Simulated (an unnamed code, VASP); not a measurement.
## Au: VASP beside the unnamed code

Contents of INCAR:

```
SYSTEM = Au
ALGO = Normal ; EDIFF = 1E-6
ENCUT = 500 ; GGA = PS
GGA_COMPAT = .FALSE. ; ISIF = 2
ISMEAR = 0 ; LASPH = .TRUE.
LCHARG = .FALSE. ; LREAL = .FALSE.
LWAVE = .FALSE. ; NBANDS = 18
NELM = 120 ; PREC = Accurate
SIGMA = 0.15
```

The input KPOINTS:

```
k-points
0
G
  18 18 10
  0 0 0
```

POSCAR

```
Au
1.0
    2.8999984104      0.0000000000      0.0000000000
   -1.4499992052      2.5114722944      0.0000000000
    0.0000000000      0.0000000000      4.8800000000
Au
2
Direct
    0.2564122517      0.6103565268      0.7500000000
    0.6666666667      0.3333333333      0.2500000000
```

Input for the unnamed code:

```yaml
crystal:
  lattice:
    - [2.8999984104, 0.0, 0.0]
    - [-1.4499992052, 2.5114722944, 0.0]
    - [0.0, 0.0, 4.88]
  atoms:
    - { symbol: Au, position: [0.2564122517, 0.6103565268, 0.75] }
    - { symbol: Au, position: [0.6666666667, 0.3333333333, 0.25] }
basis:
  ecutwfc: 420
kpoints:
  mp_grid: { grid: [18, 18, 10] }
hamiltonian:
  xc: pbesol
scf:
  occupations: { method: gaussian, width: 0.15 }
output:
  forces: true
  stress: true
  eigenvalues: true
```

Alike in both runs: task single point; functional PBEsol; k mesh 18 × 18 × 10; occupations gaussian, width 0.15 eV; no spin polarisation.

```csv
,VASP,unnamed code
version,VASP 6.6.1,unnamed code
potentials or method,"VASP PAW PBE potentials, release 64 (Au)","scalar-relativistic, plane waves, PAW"
plane-wave cutoff (eV),500,420
valence electrons in the cell,22,38
```

VASP gave:

```
gap on the k mesh at the Fermi level (eV)                     : none
pressure (GPa)                                                : -6.3
traceless stress, the component that is largest in VASP (GPa) : 0.64
rms of the force components (eV/Å)                            : 0.067
```

Estimate the unnamed code's values.

gap on the k mesh at the Fermi level (eV): none; pressure (GPa): -6.1; traceless stress, the component that is largest in VASP (GPa): 0.65; rms of the force components (eV/Å): 0.067.

VASP's potentials were made for PBE, not for PBEsol. Atom by atom the forces differ by 0.000 eV/Å (rms over components). A gap of «none» marks a metal or a gap that the smearing closes. With one functional, cell and mesh, what is left measures potentials, basis and numerics. VASP's potentials hold 22 valence electrons a cell and the unnamed code's 38, so a difference there can come from the potentials and not from the codes.

Neither program's run includes spin-orbit coupling.

How long it took:

- unnamed code: 61 s of wall time on 1 thread of an Intel Xeon at 2.5 GHz (Skylake/Cascade Lake), started by `dft run input.yaml --threads 1 --pin off --max-ram 2560MiB --backend cpu --events-out ev --progress --plain --runs-dir out`.

Each run was timed once on a shared host, so it is rough. A run may also have computed things that aren't shown. The unnamed code was a development build. These times show the scale of the cost.
